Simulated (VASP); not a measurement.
# Bi (P6_3/mmc) in VASP: further runs, part 2 of 2

VASP 6.6.1. The steps go on from the part before.

## (3) Electric field gradients, PBE (110.80 Å³/atom)

This run uses another cell than the first one.

INCAR reads:

```
SYSTEM = Bi
PREC = Accurate
ENCUT = 520
EDIFF = 1E-8
ISMEAR = -1
SIGMA = 0.03
LREAL = .FALSE.
LASPH = .TRUE.
NELM = 100
ALGO = Normal
ISIF = 2
LWAVE = .FALSE.
LCHARG = .FALSE.
GGA = PE
LEFG = .TRUE.
NBANDS = 22
```

KPOINTS reads:

```
regular mesh
0
G
  9 9 3
  0 0 0
```

POSCAR reads:

```
Bi
1.0
    4.6134233682      0.0000000000      0.0000000000
   -2.3067116842      3.9953418354      0.0000000000
    0.0000000000      0.0000000000     12.0229525048
Bi
2
Direct
    0.3333333333      0.6666666667      0.2500000000
    0.6666666667      0.3333333333      0.7500000000
```

Potentials or basis: VASP PAW PBE potentials, release 64 (Bi_d).

On the command line:

```console
$ cat potpaw_PBE.64/Bi_d/POTCAR > POTCAR
$ mpirun -np 1 vasp_std > vasp.out
```

OUTCAR:

```text
SYSTEM = Bi
   PREC = Accurate
   ENCUT = 520
   EDIFF = 1E-8
   ISMEAR = -1
   LREAL = .FALSE.
   LASPH = .TRUE.
   NELM = 100
   ISIF = 2
   GGA = PE

 ion  position               nearest neighbor table
   1  0.333  0.667  0.250-
   2  0.667  0.333  0.750-

  LATTYP: Found a hexagonal cell.
 ALAT       =     4.6134233682
 C/A-ratio  =     2.6060804624

  Lattice vectors:

 A1 = (   4.6134233682,   0.0000000000,   0.0000000000)
 A2 = (  -2.3067116842,   3.9953418354,   0.0000000000)
 A3 = (   0.0000000000,   0.0000000000,  12.0229525048)

Analysis of symmetry for initial positions (statically):
=====================================================================
 Subroutine PRICEL returns:
 Original cell was already a primitive cell.

 Routine SETGRP: Setting up the symmetry group for a
[... 788 lines left out ...]
  energy-cutoff  :      520.00
  volume of cell :      221.61
      direct lattice vectors                 reciprocal lattice vectors
     4.613423368  0.000000000  0.000000000     0.216758775  0.125145737  0.000000000
    -2.306711684  3.995341835  0.000000000     0.000000000  0.250291475  0.000000000
     0.000000000  0.000000000 12.022952505     0.000000000  0.000000000  0.083174245

 POSITION                                       TOTAL-FORCE (eV/Angst)
 -----------------------------------------------------------------------------------
     -0.00000      2.66356      3.00574        -0.000000     -0.000000      0.000000
      2.30671      1.33178      9.01721         0.000000      0.000000      0.000000
 -----------------------------------------------------------------------------------
    total drift:                               -0.000000      0.000000     -0.000000

  FREE ENERGIE OF THE ION-ELECTRON SYSTEM (eV)
  ---------------------------------------------------
  free  energy   TOTEN  =        -3.0146625961 eV

  energy  without entropy=       -2.9903974576  energy(sigma->0) =       -3.00253003

 Electric field gradients (V/A^2)
---------------------------------------------------------------------
 ion       V_xx      V_yy      V_zz      V_xy      V_xz      V_yz
---------------------------------------------------------------------
   1      71.536    71.536  -143.072    -0.000     0.000    -0.000
   2      71.536    71.536  -143.072    -0.000    -0.000     0.000
---------------------------------------------------------------------

 Electric field gradients after diagonalization (V/A^2)
 (convention: |V_zz| > |V_xx| > |V_yy|)
----------------------------------------------------------------------
 ion       V_xx      V_yy      V_zz     asymmetry (V_yy - V_xx)/ V_zz
----------------------------------------------------------------------
   1      71.536    71.535  -143.072       0.000
   2      71.536    71.535  -143.072       0.000
----------------------------------------------------------------------

           NMR quadrupolar parameters

 Cq : quadrupolar parameter    Cq=e*Q*V_zz/h
 eta: asymmetry parameters     (V_yy - V_xx)/ V_zz
 Q  : nuclear electric quadrupole moment in mb (millibarn)
----------------------------------------------------------------------
 ion       Cq(MHz)       eta       Q (mb)
----------------------------------------------------------------------
   1      -0.346       0.000       1.000
   2      -0.346       0.000       1.000
----------------------------------------------------------------------
```

OSZICAR:

```text
N       E                     dE             d eps       ncg     rms          rms(c)
DAV:   1     0.256827018785E+03    0.25683E+03   -0.14441E+04  1152   0.116E+03
DAV:   2     0.165881869311E+02   -0.24024E+03   -0.23645E+03  1158   0.312E+02
DAV:   3    -0.238110822324E+01   -0.18969E+02   -0.18760E+02  1230   0.115E+02
DAV:   4    -0.299950817985E+01   -0.61840E+00   -0.61757E+00  1324   0.231E+01
DAV:   5    -0.302271528792E+01   -0.23207E-01   -0.23206E-01  1454   0.417E+00    0.767E-01
DAV:   6    -0.301086456654E+01    0.11851E-01   -0.34055E-02  1272   0.137E+00    0.488E-01
DAV:   7    -0.301302263412E+01   -0.21581E-02   -0.39674E-02  1182   0.120E+00    0.125E-01
DAV:   8    -0.301430300014E+01   -0.12804E-02   -0.30831E-03  1176   0.656E-01    0.517E-02
DAV:   9    -0.301455808832E+01   -0.25509E-03   -0.20861E-04  1224   0.874E-02    0.251E-02
DAV:  10    -0.301465660462E+01   -0.98516E-04   -0.10593E-04  1302   0.436E-02    0.327E-03
DAV:  11    -0.301466224266E+01   -0.56380E-05   -0.61391E-06  1188   0.186E-02    0.186E-03
DAV:  12    -0.301466255043E+01   -0.30777E-06   -0.16818E-06  1134   0.112E-02    0.589E-04
DAV:  13    -0.301466260709E+01   -0.56665E-07   -0.95813E-08  1048   0.212E-03    0.221E-04
DAV:  14    -0.301466258882E+01    0.18276E-07   -0.37818E-08   912   0.104E-03    0.125E-04
DAV:  15    -0.301466260735E+01   -0.18535E-07   -0.22469E-09   900   0.471E-04    0.402E-05
DAV:  16    -0.301466259400E+01    0.13351E-07   -0.11898E-09   726   0.348E-04    0.296E-05
DAV:  17    -0.301466259614E+01   -0.21419E-08   -0.27179E-10   594   0.174E-04
   1 F= -.30146626E+01 E0= -.30025300E+01  d E =-.242651E-01
```

stdout:

```text
POSCAR found type information on POSCAR Bi
 POSCAR found :  1 types and       2 ions
 scaLAPACK will be used
 LDA part: xc-table for (Slater+PW92), standard interpolation
 POSCAR, INCAR and KPOINTS ok, starting setup
 FFT: planning ... GRIDC
 FFT: planning ... GRID_SOFT
 FFT: planning ... GRID
 WAVECAR not read
 entering main loop
ion   1

ion   2
```

Wall time 2.2 min (1 thread of Intel Xeon Platinum 8259CL at 2.50GHz (Skylake/Cascade Lake), shared host); peak memory 0.37 GiB.

Results:

| Property | Result |
| --- | --- |
| Free energy | -3.0147 eV |
| Pressure | -3.0 GPa |
| Band gap on the k mesh | zero (bands 15 and 16 overlap by 1.96 eV) |
| Largest electric field gradient by atom | Bi -143.1 V/Å² |

Stress tensor (GPa, compression positive):
```
-4.40  0.00  0.00
 0.00 -4.40  0.00
 0.00  0.00 -0.29
```

Electric field gradients, principal values (V/Å²):
```tsv
atom	least	middle	greatest (by size)
1 Bi	71.535	71.536	-143.072
2 Bi	71.535	71.536	-143.072
```

Caveat: the cell stands under tension; without QUAD_EFG the Cq values of the log hold for a quadrupole moment of 1 mb, not for the nuclei; spin-orbit coupling is left out, which moves the levels of the heavy elements.

## (4) Electric field gradients, PBE (111.86 Å³/atom)

This run uses another cell than the first one.

INCAR reads:

```
PREC = Accurate
ENCUT = 520
EDIFF = 1E-8
ISMEAR = -1
SIGMA = 0.03
LREAL = False
LASPH = True
NELM = 80
ALGO = Normal
ISIF = 2
LWAVE = False
LCHARG = False
GGA = PE
LEFG = True
NBANDS = 22
```

KPOINTS reads:

```
Automatic mesh
0
Gamma
  9 9 3
```

POSCAR reads:

```
Bi
1.0
    4.6280229066      0.0000000000      0.0000000000
   -2.3140114533      4.0079854064      0.0000000000
    0.0000000000      0.0000000000     12.0610000764
Bi
2
Direct
    0.3333333333      0.6666666667      0.2500000000
    0.6666666667      0.3333333333      0.7500000000
```

Potentials or basis: VASP PAW PBE potentials, release 64 (Bi_d).

On the command line:

```console
$ cat potpaw_PBE.64/Bi_d/POTCAR > POTCAR
$ mpirun -np 1 vasp_std > vasp.out
```

OUTCAR:

```text
PREC = Accurate
   ENCUT = 520
   EDIFF = 1E-8
   ISMEAR = -1
   LREAL = False
   LASPH = True
   NELM = 80
   ISIF = 2
   GGA = PE

 ion  position               nearest neighbor table
   1  0.333  0.667  0.250-
   2  0.667  0.333  0.750-

  LATTYP: Found a hexagonal cell.
 ALAT       =     4.6280229066
 C/A-ratio  =     2.6060804624

  Lattice vectors:

 A1 = (   4.6280229066,   0.0000000000,   0.0000000000)
 A2 = (  -2.3140114533,   4.0079854064,   0.0000000000)
 A3 = (   0.0000000000,   0.0000000000,  12.0610000764)
[... 808 lines left out ...]

  FREE ENERGIE OF THE ION-ELECTRON SYSTEM (eV)
  ---------------------------------------------------
  free  energy   TOTEN  =        -2.9753257202 eV

  energy  without entropy=       -2.9506074722  energy(sigma->0) =       -2.96296660

 Electric field gradients (V/A^2)
---------------------------------------------------------------------
 ion       V_xx      V_yy      V_zz      V_xy      V_xz      V_yz
---------------------------------------------------------------------
   1      72.458    72.457  -144.916    -0.001    -0.000     0.000
   2      72.458    72.457  -144.916    -0.001     0.000    -0.000
---------------------------------------------------------------------

 Electric field gradients after diagonalization (V/A^2)
 (convention: |V_zz| > |V_xx| > |V_yy|)
----------------------------------------------------------------------
 ion       V_xx      V_yy      V_zz     asymmetry (V_yy - V_xx)/ V_zz
----------------------------------------------------------------------
   1      72.459    72.457  -144.916       0.000
   2      72.459    72.457  -144.916       0.000
----------------------------------------------------------------------

           NMR quadrupolar parameters

 Cq : quadrupolar parameter    Cq=e*Q*V_zz/h
 eta: asymmetry parameters     (V_yy - V_xx)/ V_zz
 Q  : nuclear electric quadrupole moment in mb (millibarn)
----------------------------------------------------------------------
 ion       Cq(MHz)       eta       Q (mb)
----------------------------------------------------------------------
   1      -0.350       0.000       1.000
   2      -0.350       0.000       1.000
----------------------------------------------------------------------
```

stdout:

```text
POSCAR found type information on POSCAR Bi
 POSCAR found :  1 types and       2 ions
 scaLAPACK will be used
 LDA part: xc-table for (Slater+PW92), standard interpolation
 POSCAR, INCAR and KPOINTS ok, starting setup
 FFT: planning ... GRIDC
 FFT: planning ... GRID_SOFT
 FFT: planning ... GRID
 WAVECAR not read
 entering main loop
ion   1

ion   2
```

It took 2.1 min on 1 thread of Intel Xeon Platinum 8259CL at 2.50GHz (Skylake/Cascade Lake), shared host; peak memory 0.37 GiB.

Results:

| Item | Value |
| --- | --- |
| Free energy | -2.9753 eV |
| Pressure | -3.0 GPa |
| Band gap on the k mesh | zero (bands 15 and 16 overlap by 1.92 eV) |
| Largest electric field gradient by atom | Bi -144.9 V/Å² |

Electric field gradients, principal values (V/Å²):
```tsv
atom	least	middle	greatest (by size)
1 Bi	72.457	72.459	-144.916
2 Bi	72.457	72.459	-144.916
```

Caveat: without QUAD_EFG the Cq values of the log hold for a quadrupole moment of 1 mb, not for the nuclei; spin-orbit coupling is left out, which moves the levels of the heavy elements.

## (5) Overview

```csv
cell,gap on the mesh (eV),pressure (GPa)
"a = 4.599, b = 4.599, c = 11.985 Å, angles 90.0, 90.0, 120.0°, 2 atoms",none,-3.1
"a = 4.613, b = 4.613, c = 12.023 Å, angles 90.0, 90.0, 120.0°, 2 atoms",none,-3.0
"a = 4.628, b = 4.628, c = 12.061 Å, angles 90.0, 90.0, 120.0°, 2 atoms",none,-3.0
```

Alike in all rows: task electric field gradients; level PBE; potentials or basis VASP PAW PBE potentials, release 64 (Bi_d); no spin polarisation; k mesh 9 × 9 × 3; cutoff (eV) 520; smearing fermi-dirac 0.03 eV.

Caveats: spin-orbit coupling is left out, which moves the levels of the heavy elements; the cell stands under tension (at least some runs).

Total energies depend on the potentials used, so only differences within one code and one set of settings carry meaning.
